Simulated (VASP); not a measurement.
Set up this calculation in VASP 6.6.1, as the native input.

```
Task                   : single point
Functional             : PBE
Potentials or basis    : VASP PAW PBE potentials, release 64 (Al, N_h, Lu)
Cutoff                 : 1330 eV
k mesh                 : 6 × 6 × 6
Occupations            : gaussian, width 0.01 eV
Spin                   : no spin polarisation
Dipole correction      : no
Further INCAR settings : ALGO = Normal; EDIFF = 1e-06; NBANDS = 27
```

The structure of LuAlN2 lies in POSCAR:

```
LuAlN2
1.0
    3.1273734899      0.0000000000      0.0000000000
    0.0000000000      3.1273734899      0.0000000000
    0.0000000000      0.0000000000      4.4201951963
Al N Lu
1 2 1
Direct
    0.0000000000      0.0000000000      0.0000000000
    0.0000000000      0.0000000000      0.5000000000
    0.5000000000      0.5000000000      0.0000000000
    0.5000000000      0.5000000000      0.5000000000
```

These files were run (other wordings do the same):

INCAR

```
SYSTEM = LuAlN2
PREC = Accurate
ENCUT = 1330
EDIFF = 1E-6
ISMEAR = 0
SIGMA = 0.01
LREAL = .FALSE.
LASPH = .TRUE.
NELM = 120
ALGO = Normal
ISIF = 2
LWAVE = .FALSE.
LCHARG = .TRUE.
GGA = PE
LELF = .TRUE.
LVHAR = .TRUE.
NBANDS = 27
GGA_COMPAT = .FALSE.
```

KPOINTS

```
Automatic mesh
0
G
  6 6 6
  0 0 0
```

Potentials or basis: VASP PAW PBE potentials, release 64 (Al, N_h, Lu).

Launch:

```bash
$ cat potpaw_PBE.64/Al/POTCAR potpaw_PBE.64/N_h/POTCAR potpaw_PBE.64/Lu/POTCAR > POTCAR
$ mpirun -np 1 vasp_std > vasp.out
```

Results of the run:

* Pressure: 14.2 GPa
* Band gap on the k mesh: 0.34 eV

Caveat: the cell stands under pressure; semilocal functionals underestimate gaps, and a narrow one can read as zero; spin-orbit coupling is left out, which moves the levels of the heavy elements.

It took 93 s on 1 thread of Intel(R) Xeon(R) 6975P-C (Granite Rapids) (shared host), peak memory 0.44 GiB.
